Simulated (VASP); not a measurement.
# SnO in VASP: single point with PBE+D3(BJ)

Aim: the single point of SnO with PBE+D3(BJ).

Program: VASP 6.6.1. These are calculated values, not measurements. Logs are shortened: lines on timing, memory, paths and dates and some standing lists are left out, and cuts for length are marked.

## (1) The cell of the first run

The cell holds a slab with vacuum, 8 atoms: a = 3.820 Å, b = 3.820 Å, c = 22.226 Å, α = 90.00°, β = 90.00°, γ = 90.00°.

## (2) Single point, PBE+D3(BJ) (layers slid over each other)

INCAR reads:

```
PREC     = Accurate       # precision mode
ENCUT    = 520            # plane-wave cutoff, eV
EDIFF    = 1E-6           # SCF threshold, eV
ISMEAR   = 0              # smearing method
SIGMA    = 0.05           # smearing width, eV
LREAL    = F              # projectors in reciprocal space
LASPH    = T              # aspherical terms in the spheres
NELM     = 120            # most SCF steps
ALGO     = Normal         # electronic algorithm
ISIF     = 2              # what is computed and relaxed
LWAVE    = F              # write WAVECAR
LCHARG   = F              # write CHGCAR
LDIPOL   = T            
IDIPOL   = 3            
DIPOL    = 0.5 0.5 0.395
GGA      = PE             # functional
IVDW     = 12             # dispersion correction
NBANDS   = 50             # bands
GGA_COMPAT= F            
NELMDL   = -8
```

KPOINTS reads:

```
regular mesh
0
Gamma
  7 7 1
```

POSCAR reads:

```
SnO
1.0
    3.8201528543      0.0002954551      0.0000000000
   -0.0003145191      3.8201528528      0.0000000000
    0.0000000000      0.0000000000     22.2260743460
Sn O
4 4
Direct
    0.9999452911      0.9999452911      0.2024649036
    0.4999452911      0.4999452911      0.3087831466
    0.9999452911      0.9999452911      0.4820031197
    1.4999452911      1.4999452911      0.5883213627
    0.9999461074      0.4999461074      0.2556240251
    0.4999461074      0.9999461074      0.2556240251
    0.9999444748      1.4999444748      0.5351622412
    1.4999444748      0.9999444748      0.5351622412
```

Potentials or basis: VASP PAW PBE potentials, release 64 (Sn_d, O).

Command:

```bash
$ cat potpaw_PBE.64/Sn_d/POTCAR potpaw_PBE.64/O/POTCAR > POTCAR
$ mpirun -np 1 vasp_std > vasp.out
```

OUTCAR:

```text
PREC = Accurate
   ENCUT = 520
   EDIFF = 1E-6
   ISMEAR = 0
   LREAL = F
   LASPH = T
   NELM = 120
   ISIF = 2
   GGA = PE
   IVDW = 12
   NELMDL = -8
 IVDW          = 12

 ion  position               nearest neighbor table
   1  1.000  1.000  0.202-   6 2.25   5 2.25   6 2.25   5 2.25   2 3.59   2 3.59   2 3.59   2 3.59

   2  0.500  0.500  0.309-   5 2.25   6 2.25   5 2.25   6 2.25   1 3.59   1 3.59   1 3.59   1 3.59

   3  1.000  1.000  0.482-   8 2.25   7 2.25   8 2.25   7 2.25   4 3.59   4 3.59   4 3.59   4 3.59

   4  0.500  0.500  0.588-   7 2.25   8 2.25   7 2.25   8 2.25   3 3.59   3 3.59   3 3.59   3 3.59

   5  1.000  0.500  0.256-   2 2.25   1 2.25   2 2.25   1 2.25
   6  0.500  1.000  0.256-   1 2.25   2 2.25   1 2.25   2 2.25
   7  1.000  0.500  0.535-   4 2.25   3 2.25   4 2.25   3 2.25
   8  0.500  1.000  0.535-   3 2.25   4 2.25   3 2.25   4 2.25

  LATTYP: Found a simple tetragonal cell.
 ALAT       =     3.8201528657
 C/A-ratio  =     5.8181112451

  Lattice vectors:

 A1 = (   3.8201528543,   0.0002954551,   0.0000000000)
 A2 = (  -0.0003145191,   3.8201528528,   0.0000000000)
 A3 = (   0.0000000000,   0.0000000000,  22.2260743460)

Analysis of symmetry for initial positions (statically):
=====================================================================
 Subroutine PRICEL returns:
 Original cell was already a primitive cell.

 Routine SETGRP: Setting up the symmetry group for a
 simple tetragonal supercell.

 Subroutine GETGRP returns: Found 16 space group operations
 (whereof  2 operations were pure point group operations)
 out of a pool of 16 trial point group operations.

The static configuration has the point symmetry C_1h.
 The point group associated with its full space group is D_4h.

Analysis of symmetry for dynamics (positions and initial velocities):
=====================================================================
 Subroutine PRICEL returns:
 Original cell was already a primitive cell.

 Routine SETGRP: Setting up the symmetry group for a
 simple tetragonal supercell.

 Subroutine GETGRP returns: Found 16 space group operations
 (whereof  2 operations were pure point group operations)
 out of a pool of 16 trial point group operations.

The dynamic configuration has the point symmetry C_1h.
 The point group associated with its full space group is D_4h.

 Subroutine INISYM returns: Found 16 space group operations
 (whereof  2 operations are pure point group operations),
 and found     1 'primitive' translations

----------------------------------------------------------------------------------------

                                     Primitive cell

  volume of cell :     324.3577

  direct lattice vectors                    reciprocal lattice vectors
     3.820152854  0.000295455  0.000000000     0.261769629  0.000021552  0.000000000
    -0.000314519  3.820152853  0.000000000    -0.000020246  0.261769629  0.000000000
     0.000000000  0.000000000 22.226074346     0.000000000  0.000000000  0.044992201

  length of vectors
     3.820152866  3.820152866 22.226074346     0.261769629  0.261769629  0.044992201

  position of ions in fractional coordinates (direct lattice)
     0.999945291  0.999945291  0.202464904
     0.499945291  0.499945291  0.308783147
     0.999945291  0.999945291  0.482003120
     0.499945291  0.499945291  0.588321363
     0.999946107  0.499946107  0.255624025
     0.499946107  0.999946107  0.255624025
     0.999944475  0.499944475  0.535162241
     0.499944475  0.999944475  0.535162241

  ion indices of the primitive-cell ions
   primitive index   ion index
                 1           1
                 2           2
                 3           3
                 4           4
                 5           5
                 6           6
                 7           7
                 8           8

----------------------------------------------------------------------------------------

 KPOINTS: regular mesh

Automatic generation of k-mesh.
 Grid dimensions read from file:
 generate k-points for:    7    7    1

 Generating k-lattice:

  Cartesian coordinates                     Fractional coordinates (reciprocal lattice)
     0.037395661  0.000003079  0.000000000     0.142857143  0.000000000  0.000000000
    -0.000002892  0.037395661  0.000000000    -0.000000000  0.142857143  0.000000000
     0.000000000  0.000000000  0.044992201     0.000000000  0.000000000  1.000000000

  Length of vectors
     0.037395661  0.037395661  0.044992201

  Shift w.r.t. Gamma in fractional coordinates (k-lattice)
     0.000000000  0.000000000  0.000000000

 Subroutine IBZKPT returns following result:
 ===========================================

 Found     10 irreducible k-points:

 Following reciprocal coordinates:
            Coordinates               Weight
  0.000000  0.000000  0.000000      1.000000
  0.142857  0.000000  0.000000      4.000000
  0.285714  0.000000  0.000000      4.000000
  0.428571 -0.000000  0.000000      4.000000
  0.142857  0.142857  0.000000      4.000000
  0.285714  0.142857  0.000000      8.000000
  0.428571  0.142857  0.000000      8.000000
  0.285714  0.285714  0.000000      4.000000
  0.428571  0.285714  0.000000      8.000000
  0.428571  0.428571  0.000000      4.000000
   k-points           NKPTS =     10   k-points in BZ     NKDIM =     10   number of bands    NBANDS=     50
   number of dos      NEDOS =    301   number of ions     NIONS =      8
   total plane-waves  NPLWV = 131712
   dimension x,y,z NGX =    28 NGY =   28 NGZ =  168
   dimension x,y,z NGXF=    56 NGYF=   56 NGZF=  336
   ions per type =               4   4
   NGX,Y,Z   is equivalent  to a cutoff of  12.19, 12.19, 12.57 a.u.
   NGXF,Y,Z  is equivalent  to a cutoff of  24.37, 24.37, 25.13 a.u.
 SYSTEM =  unknown system
   PREC   = accura    normal or accurate (medium, high low for compatibility)
   ISTART =      0    job   : 0-new  1-cont  2-samecut
   ICHARG =      2    charge: 1-file 2-atom 10-const
   ISPIN  =      1    spin polarized calculation?
   LNONCOLLINEAR =      F non collinear calculations
   LSORBIT =      F    spin-orbit coupling
   LASPH  =      T    aspherical Exc in radial PAW
   ENCUT  =  520.0 eV  38.22 Ry    6.18 a.u.   7.10  7.10 41.33*2*pi/ulx,y,z
   NELM   =    120;   NELMIN=  2; NELMDL= -8     # of ELM steps
   EDIFF  = 0.1E-05   stopping-criterion for ELM
   LREAL  =      F    real-space projection
   EDIFFG = 0.1E-04   stopping-criterion for IOM
   NSW    =      0    number of steps for IOM
   IBRION =     -1    ionic relax: 0-MD 1-quasi-New 2-CG
   NFREE  =      0    steps in history (QN), initial steepest desc. (CG)
   ISIF   =      2    stress and relaxation
   ISYM   =      2    0-nonsym 1-usesym 2-fastsym
   POTIM  = 0.5000    time-step for ionic-motion
   TEBEG  =    0.0;   TEEND  =   0.0 temperature during run
   PSTRESS=    0.0 pullay stress
   NELECT =      80.0000    total number of electrons
   NUPDOWN=      -1.0000    fix difference up-down
   EMIN   =  10.00;   EMAX   =-10.00  energy-range for DOS
   EFERMI =   0.00;   METHOD = LEGACY
   ISMEAR =     0;   SIGMA  =   0.05  broadening in eV -4-tet -1-fermi 0-gaus
   EFERMI_NEDOS =   21; number of points for ismear=-14 and -15
   IALGO  =     38    algorithm
   IMIX   =      4    mixing-type and parameters
     AMIX     =   0.40;   BMIX     =  1.00
     AMIX_MAG =   1.60;   BMIX_MAG =  1.00
  volume/ion in A,a.u.               =      40.54       273.61
  Fermi-wavevector in a.u.,A,eV,Ry     =   1.026668  1.940121 14.341186  1.054047
  Thomas-Fermi vector in A             =   2.160573
   LORBIT       =      0    0 simple, 1 ext, 2 COOP (PROOUT), +10 PAW based schemes
   GGA     = PE    functional components
   LHFCALC =     F    Hartree Fock is set to
   AEXX    =    0.0000 exact exchange contribution
   IVDW    =    12    specifies the selected vdW correction
   LEPSILON=     F    determine dielectric tensor
   LRPA    =     F    only Hartree local field effects (RPA)
 non-spin polarized calculation
 Gauss-broadening in eV      SIGMA  =   0.05
  energy-cutoff  :      520.00
  volume of cell :      324.36
 maximum number of plane-waves:      8769
   NGX = 15   NGY = 15   NGZ = 83

 dipolmoment           0.000000      0.000000      0.000332 electrons x Angstroem

 number of electron      79.9999968 magnetization

 dipolmoment           0.000000      0.000000     -0.000005 electrons x Angstroem

 Free energy of the ion-electron system (eV)
  ---------------------------------------------------
  ext. energy  EPLUGINS =         0.00000000
  ---------------------------------------------------
  free energy    TOTEN  =       -45.21734022 eV

  energy without entropy =      -45.21734022  energy(sigma->0) =      -45.21734022

 E-fermi :   0.1309     XC(G=0):  -5.2910

 val. band max:       -0.1599068412   @ k =   0.1429   0.0000   0.0000
 cond. band min:       2.3343368318   @ k =   0.4286   0.4286   0.0000
 fundamental gap:      2.4942436730
 Fermi energy:         0.1308806204

 k-point     1 :       0.0000    0.0000    0.0000
  band No.  band energies     occupation
      1     -21.0697      2.00000
      2     -21.0695      2.00000
      3     -20.7094      2.00000
      4     -20.7092      2.00000
      5     -20.6716      2.00000
      6     -20.6716      2.00000
[... 42 lines left out ...]
     49       5.2673      0.00000
     50       5.2674      0.00000

 k-point     2 :       0.1429    0.0000    0.0000
  band No.  band energies     occupation
      1     -21.0607      2.00000
      2     -21.0605      2.00000
      3     -20.7101      2.00000
      4     -20.7097      2.00000
      5     -20.6732      2.00000
      6     -20.6727      2.00000
[... 416 lines left out ...]
 k-point    10 :       0.4286    0.4286    0.0000
  band No.  band energies     occupation
      1     -21.0106      2.00000
      2     -21.0097      2.00000
      3     -20.9967      2.00000
      4     -20.9958      2.00000
      5     -20.6765      2.00000
      6     -20.6765      2.00000
[... 42 lines left out ...]
     49       5.8240      0.00000
     50       6.0841      0.00000

------------------------ aborting loop because EDIFF is reached ----------------------------------------

 vacuum level on the upper side and lower side of the slab       (xc-potential included)        -0.145        -0.144

 Edisp (eV)   -1.27231

 E8    (eV) :    -0.5637

  FORCE on cell =-STRESS in cart. coord.  units (eV):
  Direction    XX          YY          ZZ          XY          YZ          ZX
  --------------------------------------------------------------------------------------
  -------------------------------------------------------------------------------------
  Total       0.10123     0.10123    -0.55914    -0.00000     0.00000     0.00000
  in kB       0.50002     0.50002    -2.76191    -0.00000     0.00000     0.00000
  external pressure =       -0.59 kB  Pullay stress =        0.00 kB

 VOLUME and BASIS-vectors are now :
 -----------------------------------------------------------------------------
  energy-cutoff  :      520.00
  volume of cell :      324.36
      direct lattice vectors                 reciprocal lattice vectors
     3.820152854  0.000295455  0.000000000     0.261769629  0.000021552  0.000000000
    -0.000314519  3.820152853  0.000000000    -0.000020246  0.261769629  0.000000000
     0.000000000  0.000000000 22.226074346     0.000000000  0.000000000  0.044992201

 POSITION                                       TOTAL-FORCE (eV/Angst)
 -----------------------------------------------------------------------------------
      3.81963      3.82024      4.50000        -0.000000     -0.000000     -0.070747
      1.90971      1.91002      6.86304        -0.000000     -0.000000      0.200064
      3.81963      3.82024     10.71304        -0.000000     -0.000000     -0.200064
      1.90971      1.91002     13.07607        -0.000000     -0.000000      0.070747
      3.81979      1.91017      5.68152         0.000000      0.000000      0.019475
      1.90956      3.82009      5.68152        -0.000000     -0.000000      0.019475
      3.81978      1.91016     11.89456         0.000000      0.000000     -0.019475
      1.90955      3.82009     11.89456         0.000000     -0.000000     -0.019475
 -----------------------------------------------------------------------------------
    total drift:                               -0.000002     -0.000002     -0.000285

  FREE ENERGIE OF THE ION-ELECTRON SYSTEM (eV)
  ---------------------------------------------------
  free  energy   TOTEN  =       -46.4896545375 eV

  energy  without entropy=      -46.4896545375  energy(sigma->0) =      -46.48965454

 vacuum level on the upper side and lower side of the slab         4.801         4.805
```

Run time: 8.3 min. Hardware: 1 thread of Oxide Virtual Turin-like, shared host; peak memory 0.36 GiB.

Results:

* Free energy: -46.4897 eV
* Largest force: 0.200 eV/Å
* Band gap on the k mesh: 2.49 eV (least direct gap 2.53 eV)
* Dispersion energy per atom: -0.159 eV

Forces in eV/Å, atoms in the order of the input:
```
Sn   0.000  0.000 -0.071
Sn   0.000  0.000  0.200
Sn   0.000  0.000 -0.200
Sn   0.000  0.000  0.071
O    0.000  0.000  0.019
O    0.000  0.000  0.019
O    0.000  0.000 -0.019
O    0.000  0.000 -0.019
```

Levels at points of the mesh, in eV from the valence-band top:
```csv
k point,band 38,band 39,band 40,band 41,band 42,band 43
"(0.00, 0.00, 0.00)",-2.00,-0.69,-0.02,2.51,2.81,2.82
```

Caveat: the cell differs from its parent crystal (layers slid over each other); spin-orbit coupling is left out, which moves the levels of the heavy elements.
